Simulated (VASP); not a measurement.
# Au (I4/mmm) in VASP: a series of runs

The runs below take Au through single point, with r2SCAN.

Everything below comes from runs of VASP 6.6.1. Logs are shortened: lines on timing, memory, paths and dates and some standing lists are left out, and cuts for length are marked.

### Step 1. The cell of the first run

The structure is tetragonal, space group I4/mmm (No. 139). Conventional cell: a = 3.406 Å, b = 3.406 Å, c = 3.023 Å, α = 90.00°, β = 90.00°, γ = 90.00°. Within 3.7 Å of Au (site symmetry 4/mmm) lie 14 Au at 2.84 to 3.41 Å.

### Step 2. Single point, r2SCAN (biaxial strain in the a-b plane: +4.0 %, then relaxed in part)

The input, POSCAR:

```
Au
1.0
    3.4063910025      0.0000000000      0.0000000000
    0.0000000000      3.4063910025      0.0000000000
    0.0000000000      0.0000000000      3.0232480974
Au
2
Direct
    0.0000000000      0.0000000000      0.0000000000
    0.5000000000      0.5000000000      0.5000000000
```

The input, INCAR.step1:

```
SYSTEM = Au
  PREC = Accurate
  ENCUT = 520
  ISMEAR = 0
  SIGMA = 0.1
  LREAL = .False.
  LASPH = .True.
  NELM = 60
  NBANDS = 18
  GGA = PE
  ALGO = Normal
  EDIFF = 1E-4
  LWAVE = .True.
  LCHARG = .False.
```

The input, INCAR.step2:

```
SYSTEM = Au
  PREC = Accurate
  ENCUT = 520
  EDIFF = 1E-6
  ISMEAR = 0
  SIGMA = 0.1
  LREAL = .False.
  LASPH = .True.
  NELM = 60
  ALGO = Normal
  ISIF = 2
  LWAVE = .False.
  LCHARG = .False.
  METAGGA = R2SCAN
  LMIXTAU = .True.
  NBANDS = 18
  ISTART = 1
```

The input, KPOINTS:

```
regular mesh
0
Gamma
  16 16 16
  0 0 0
```

Potentials or basis: VASP PAW PBE potentials, release 64 (Au).

Launch:

```sh
$ cat potpaw_PBE.64/Au/POTCAR > POTCAR
$ cp INCAR.step1 INCAR
$ mpirun -np 1 vasp_std > vasp.out
$ cp INCAR.step2 INCAR
$ mpirun -np 1 vasp_std > vasp.out
```

OUTCAR:

```text
SYSTEM = Au
   PREC = Accurate
   ENCUT = 520
   EDIFF = 1E-6
   ISMEAR = 0
   LREAL = .False.
   LASPH = .True.
   NELM = 60
   ISIF = 2
   METAGGA = R2SCAN
   ISTART = 1

 ion  position               nearest neighbor table
   1  0.000  0.000  0.000-   2 2.84   2 2.84   2 2.84   2 2.84   2 2.84   2 2.84   2 2.84   2 2.84

   2  0.500  0.500  0.500-   1 2.84   1 2.84   1 2.84   1 2.84   1 2.84   1 2.84   1 2.84   1 2.84

  LATTYP: Found a simple tetragonal cell.
 ALAT       =     3.4063910025
 C/A-ratio  =     0.8875223353

  Lattice vectors:

 A1 = (   3.4063910025,   0.0000000000,   0.0000000000)
 A2 = (   0.0000000000,   3.4063910025,   0.0000000000)
 A3 = (   0.0000000000,   0.0000000000,   3.0232480974)

Analysis of symmetry for initial positions (statically):
=====================================================================
 Subroutine PRICEL returns following result:

  LATTYP: Found a body centered tetragonal cell.
 ALAT       =     3.4063910025
 C/A-ratio  =     0.8875223353

  Lattice vectors:

 A1 = (  -1.7031955012,  -1.7031955012,  -1.5116240487)
 A2 = (   1.7031955012,   1.7031955012,  -1.5116240487)
 A3 = (   1.7031955012,  -1.7031955012,   1.5116240487)

   2 primitive cells build up your supercell.

 Routine SETGRP: Setting up the symmetry group for a
 simple tetragonal supercell.

 Subroutine GETGRP returns: Found 16 space group operations
 (whereof 16 operations were pure point group operations)
 out of a pool of 16 trial point group operations.

The static configuration has the point symmetry D_4h.

Analysis of symmetry for dynamics (positions and initial velocities):
=====================================================================
 Subroutine PRICEL returns following result:

  LATTYP: Found a body centered tetragonal cell.
 ALAT       =     3.4063910025
 C/A-ratio  =     0.8875223353

  Lattice vectors:

 A1 = (  -1.7031955012,  -1.7031955012,  -1.5116240487)
 A2 = (   1.7031955012,   1.7031955012,  -1.5116240487)
 A3 = (   1.7031955012,  -1.7031955012,   1.5116240487)

   2 primitive cells build up your supercell.

 Routine SETGRP: Setting up the symmetry group for a
 simple tetragonal supercell.

 Subroutine GETGRP returns: Found 16 space group operations
 (whereof 16 operations were pure point group operations)
 out of a pool of 16 trial point group operations.

The dynamic configuration has the point symmetry D_4h.
[... 87 lines left out ...]
 SYSTEM =  Au
   PREC   = accura    normal or accurate (medium, high low for compatibility)
   ISTART =      1    job   : 0-new  1-cont  2-samecut
   ICHARG =      0    charge: 1-file 2-atom 10-const
   ISPIN  =      1    spin polarized calculation?
   LNONCOLLINEAR =      F non collinear calculations
   LSORBIT =      F    spin-orbit coupling
   LASPH  =      T    aspherical Exc in radial PAW
   ENCUT  =  520.0 eV  38.22 Ry    6.18 a.u.   6.33  6.33  5.62*2*pi/ulx,y,z
   NELM   =     60;   NELMIN=  2; NELMDL=  0     # of ELM steps
   EDIFF  = 0.1E-05   stopping-criterion for ELM
   LREAL  =      F    real-space projection
   EDIFFG = 0.1E-04   stopping-criterion for IOM
   NSW    =      0    number of steps for IOM
   IBRION =     -1    ionic relax: 0-MD 1-quasi-New 2-CG
   NFREE  =      0    steps in history (QN), initial steepest desc. (CG)
   ISIF   =      2    stress and relaxation
   ISYM   =      2    0-nonsym 1-usesym 2-fastsym
   POTIM  = 0.5000    time-step for ionic-motion
   TEBEG  =    0.0;   TEEND  =   0.0 temperature during run
   PSTRESS=    0.0 pullay stress
   NELECT =      22.0000    total number of electrons
   NUPDOWN=      -1.0000    fix difference up-down
   EMIN   =  10.00;   EMAX   =-10.00  energy-range for DOS
   EFERMI =   0.00;   METHOD = LEGACY
   ISMEAR =     0;   SIGMA  =   0.10  broadening in eV -4-tet -1-fermi 0-gaus
   EFERMI_NEDOS =   21; number of points for ismear=-14 and -15
   IALGO  =     38    algorithm
   IMIX   =      4    mixing-type and parameters
     AMIX     =   0.40;   BMIX     =  1.00
     AMIX_MAG =   1.60;   BMIX_MAG =  1.00
  volume/ion in A,a.u.               =      17.54       118.37
  Fermi-wavevector in a.u.,A,eV,Ry     =   1.401290  2.648055 26.716599  1.963615
  Thomas-Fermi vector in A             =   2.524166
   LORBIT       =      0    0 simple, 1 ext, 2 COOP (PROOUT), +10 PAW based schemes
   METAGGA = R2SCAN    functional components
   LHFCALC =     F    Hartree Fock is set to
   AEXX    =    0.0000 exact exchange contribution
   IVDW    =     0    specifies the selected vdW correction
   LEPSILON=     F    determine dielectric tensor
   LRPA    =     F    only Hartree local field effects (RPA)
 non-spin polarized calculation
 Gauss-broadening in eV      SIGMA  =   0.10
  energy-cutoff  :      520.00
  volume of cell :       35.08
 maximum number of plane-waves:       963
 NGX is ok and might be reduce to    28

 number of electron      22.0000000 magnetization

 Free energy of the ion-electron system (eV)
  ---------------------------------------------------
  ext. energy  EPLUGINS =         0.00000000
  ---------------------------------------------------
  free energy    TOTEN  =      -101.16044310 eV

  energy without entropy =     -101.15789339  energy(sigma->0) =     -101.15916825

 E-fermi :   8.9114     XC(G=0): -13.4196

 val. band max:        8.8896647281   @ k =   0.3125   0.0000   0.0625
 cond. band min:       8.9268729543   @ k =   0.5000   0.3750   0.1250
 fundamental gap:      0.0372082262
 Fermi energy:         8.9113667885

 k-point     1 :       0.0000    0.0000    0.0000
  band No.  band energies     occupation
      1      -0.9143      2.00000
      2       1.9409      2.00000
      3       2.0004      2.00000
      4       3.4081      2.00000
      5       4.2310      2.00000
      6       4.2310      2.00000
[... 481 lines left out ...]
      5       4.4839      2.00000
      6       4.4839      2.00000
[... 10 lines left out ...]
     17      24.9431      0.00000
     18      24.9431      0.00000

 [... further k-points ...]
[... 5 lines left out ...]
  --------------------------------------------------------------------------------------
  -------------------------------------------------------------------------------------
  Total        0.2970331      0.2970331      0.0601392      0.0000000     -0.0000000     -0.0000000
  in kB       13.5660279     13.5660279      2.7466624      0.0000000     -0.0000000     -0.0000000
  external PRESSURE =       9.9595728 kB  Pullay stress =       0.0000000 kB

 VOLUME and BASIS-vectors are now :
 -----------------------------------------------------------------------------
  energy-cutoff  :      520.00
  volume of cell :       35.08
      direct lattice vectors                 reciprocal lattice vectors
     3.406391002  0.000000000  0.000000000     0.293565829  0.000000000  0.000000000
     0.000000000  3.406391002  0.000000000     0.000000000  0.293565829  0.000000000
     0.000000000  0.000000000  3.023248097     0.000000000  0.000000000  0.330770075

 POSITION                                       TOTAL-FORCE (eV/Angst)
 -----------------------------------------------------------------------------------
      0.00000      0.00000      0.00000        -0.000000     -0.000000      0.000000
      1.70320      1.70320      1.51162         0.000000      0.000000     -0.000000
 -----------------------------------------------------------------------------------
    total drift:                                0.000000      0.000000      0.000000

  FREE ENERGIE OF THE ION-ELECTRON SYSTEM (eV)
  ---------------------------------------------------
  free  energy   TOTEN  =      -101.1604431022 eV

  energy  without entropy=     -101.1578933917  energy(sigma->0) =     -101.15916825
```

OUTCAR.step1:

```text
SYSTEM = Au
   PREC = Accurate
   ENCUT = 520
   ISMEAR = 0
   LREAL = .False.
   LASPH = .True.
[... 748 lines left out ...]
      0.00000      0.00000      0.00000         0.000000      0.000000     -0.000000
      1.70320      1.70320      1.51162        -0.000000     -0.000000      0.000000
 -----------------------------------------------------------------------------------
    total drift:                                0.000000      0.000000      0.000000

  FREE ENERGIE OF THE ION-ELECTRON SYSTEM (eV)
  ---------------------------------------------------
  free  energy   TOTEN  =        -6.3993452639 eV

  energy  without entropy=       -6.3966016853  energy(sigma->0) =       -6.39797347
```

OSZICAR.step1:

```text
N       E                     dE             d eps       ncg     rms          rms(c)
DAV:   1     0.123166530830E+03    0.12317E+03   -0.11506E+04 14996   0.117E+03
DAV:   2    -0.481902907857E+01   -0.12799E+03   -0.12181E+03 15540   0.258E+02
DAV:   3    -0.694003918446E+01   -0.21210E+01   -0.21086E+01 16624   0.334E+01
DAV:   4    -0.694967821495E+01   -0.96390E-02   -0.96381E-02 15794   0.243E+00
DAV:   5    -0.694976666396E+01   -0.88449E-04   -0.88448E-04 16124   0.244E-01    0.119E+01
DAV:   6    -0.643811709524E+01    0.51165E+00   -0.10033E+00 14908   0.899E+00    0.772E+00
DAV:   7    -0.640342203681E+01    0.34695E-01   -0.91640E-02 16046   0.270E+00    0.363E+00
DAV:   8    -0.639937369570E+01    0.40483E-02   -0.51226E-03 15380   0.548E-01    0.351E-01
DAV:   9    -0.639934526386E+01    0.28432E-04   -0.28967E-05  9152   0.461E-02
   1 F= -.63993453E+01 E0= -.63979735E+01  d E =-.274358E-02
```

Wall time 5.9 min (1 thread of AMD EPYC 9R45 (Zen 5), shared host); peak memory 0.29 GiB.

Results:

* Free energy: -101.1604 eV
* Pressure: 1.0 GPa
* Band gap on the k mesh: zero (bands 11 and 12 overlap by 6.01 eV)

Stress tensor (GPa, compression positive):
```
1.36 0.00 0.00
0.00 1.36 0.00
0.00 0.00 0.27
```

Levels at points of the mesh, in eV from the Fermi level:
| k point | band 8 | band 9 | band 10 | band 11 | band 12 | band 13 | band 14 | band 15 |
| --- | --- | --- | --- | --- | --- | --- | --- | --- |
| (0.00, 0.00, 0.00) | -2.78 | -2.06 | -2.06 | -1.80 | 5.43 | 5.43 | 9.14 | 9.24 |
| (0.50, 0.00, 0.00) | -3.94 | -3.47 | -3.47 | -2.58 | -2.58 | 12.63 | 12.63 | 13.00 |
| (0.50, 0.50, 0.00) | -3.23 | -1.73 | -1.73 | -0.82 | -0.82 | 2.82 | 2.82 | 14.30 |
| (0.00, 0.00, 0.50) | -4.69 | -3.78 | -3.78 | -1.02 | -1.02 | 12.05 | 12.05 | 13.96 |
| (0.50, 0.00, 0.50) | -2.42 | -1.64 | -1.64 | -0.11 | -0.11 | 3.90 | 3.90 | 12.52 |
| (0.50, 0.50, 0.50) | -3.13 | -2.71 | -2.71 | 3.20 | 3.20 | 6.69 | 6.69 | 7.82 |

Caveat: the cell differs from its parent crystal (biaxial strain in the a-b plane: +4.0 %, then relaxed in part); the PAW data sets were made with another functional, which shifts forces and pressure a little; spin-orbit coupling is left out, which moves the levels of the heavy elements.

### Step 3. Single point, r2SCAN (biaxial strain in the a-b plane: -2.0 %, then relaxed in part)

The input, POSCAR:

```
Au
1.0
    3.2098684447      0.0000000000      0.0000000000
    0.0000000000      3.2098684447      0.0000000000
    0.0000000000      0.0000000000      3.4261881553
Au
2
Direct
    0.0000000000      0.0000000000      0.0000000000
    0.5000000000      0.5000000000      0.5000000000
```

The input, INCAR.step1:

```
SYSTEM = Au
  PREC = Accurate
  ENCUT = 520
  ISMEAR = 0
  SIGMA = 0.1
  LREAL = .FALSE.
  LASPH = .TRUE.
  NELM = 100
  NBANDS = 18
  GGA = PE
  ALGO = Normal
  EDIFF = 1E-4
  LWAVE = .TRUE.
  LCHARG = .FALSE.
```

The input, INCAR.step2:

```
SYSTEM = Au
  PREC = Accurate
  ENCUT = 520
  EDIFF = 1E-7
  ISMEAR = 0
  SIGMA = 0.1
  LREAL = .FALSE.
  LASPH = .TRUE.
  NELM = 100
  ALGO = Normal
  ISIF = 2
  LWAVE = .FALSE.
  LCHARG = .FALSE.
  METAGGA = R2SCAN
  LMIXTAU = .TRUE.
  NBANDS = 18
  ISTART = 1
```

The input, KPOINTS:

```
Automatic mesh
0
G
  16 16 16
  0 0 0
```

Potentials or basis: VASP PAW PBE potentials, release 64 (Au).

Launch:

```sh
$ cat potpaw_PBE.64/Au/POTCAR > POTCAR
$ cp INCAR.step1 INCAR
$ mpirun -np 1 vasp_std > vasp.out
$ cp INCAR.step2 INCAR
$ mpirun -np 1 vasp_std > vasp.out
```

Run time: 6 min. Hardware: 1 thread of AMD EPYC 9R45 (Zen 5), shared host; peak memory 0.29 GiB.

It converged, with:

- Free energy: -101.1535 eV
- Pressure: -0.1 GPa
- Band gap on the k mesh: zero (bands 11 and 12 overlap by 5.86 eV)

Stress tensor (GPa, compression positive):
```
-0.30  0.00  0.00
 0.00 -0.30  0.00
 0.00  0.00  0.29
```

Levels at points of the mesh, in eV from the Fermi level:
| k point | band 9 | band 10 | band 11 | band 12 | band 13 | band 14 |
| --- | --- | --- | --- | --- | --- | --- |
| (0.00, 0.00, 0.00) | -2.04 | -1.90 | -1.90 | 5.37 | 7.26 | 7.26 |
| (0.50, 0.00, 0.00) | -3.60 | -3.60 | -1.80 | -1.80 | 12.56 | 12.56 |
| (0.50, 0.50, 0.00) | -1.52 | -1.52 | -0.07 | -0.07 | 3.84 | 3.84 |
| (0.00, 0.00, 0.50) | -3.46 | -3.46 | -2.58 | -2.58 | 13.74 | 13.74 |
| (0.50, 0.00, 0.50) | -1.63 | -1.63 | -0.44 | -0.44 | 3.31 | 3.31 |
| (0.50, 0.50, 0.50) | -2.73 | -2.73 | 2.99 | 2.99 | 7.23 | 7.23 |

Caveat: the cell differs from its parent crystal (biaxial strain in the a-b plane: -2.0 %, then relaxed in part); the PAW data sets were made with another functional, which shifts forces and pressure a little; spin-orbit coupling is left out, which moves the levels of the heavy elements.

(Continued in part 2 of 2.)

The gap in the log of VASP goes by the Fermi energy; the results here count the filled bands.